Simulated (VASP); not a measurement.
BP: single point with PBE-based screened hybrid with 5 % exact exchange

BP:

```
B P
1.0
     0.00000    2.15542    2.15542
     2.15542    0.00000    2.15542
     2.15542    2.15542    0.00000
B P
1 1
Cartesian
  0.0000 0.0000 0.0000
  2.1554 2.1554 2.1554
```

| Quantity | Value |
| --- | --- |
| Program | VASP 6.6.1 |
| Task | single point |
| Functional | PBE-based screened hybrid with 5 % exact exchange |
| Potentials or basis | VASP PAW PBE potentials, release 64 (B, P) |
| Cutoff | 420 eV |
| k mesh | 4 × 4 × 4 |
| Occupations | fermi-dirac, width 0.02 eV |
| Spin | no spin polarisation |

| Item | Value |
| --- | --- |
| Pressure | 1.7 GPa |
| Band gap on the k mesh | zero (bands 4 and 5 overlap by 3.50 eV) |

Levels at points of the mesh, in eV from the Fermi level:
```tsv
k point	band 1	band 2	band 3	band 4	band 5	band 6	band 7	band 8
(0.00, 0.00, 0.00)	-17.14	0.14	0.14	0.14	6.85	8.11	8.11	8.11
(0.50, 0.00, 0.00)	-12.57	-10.71	0.80	0.80	1.30	1.30	5.34	7.35
(0.50, 0.50, 0.00)	-10.68	-9.07	-4.21	-4.21	-2.71	2.75	12.41	12.41
```

It took 50 s on 1 thread of Intel Xeon 8259CL (shared host), peak memory 0.22 GiB.

Caveat: the k points lie up to 0.63 Å⁻¹ apart, too coarse for converged energies and pressures of a metal; the structure was generated, so it needn't be the stable form of BP; the PAW data sets were made with another functional, which shifts forces and pressure a little.
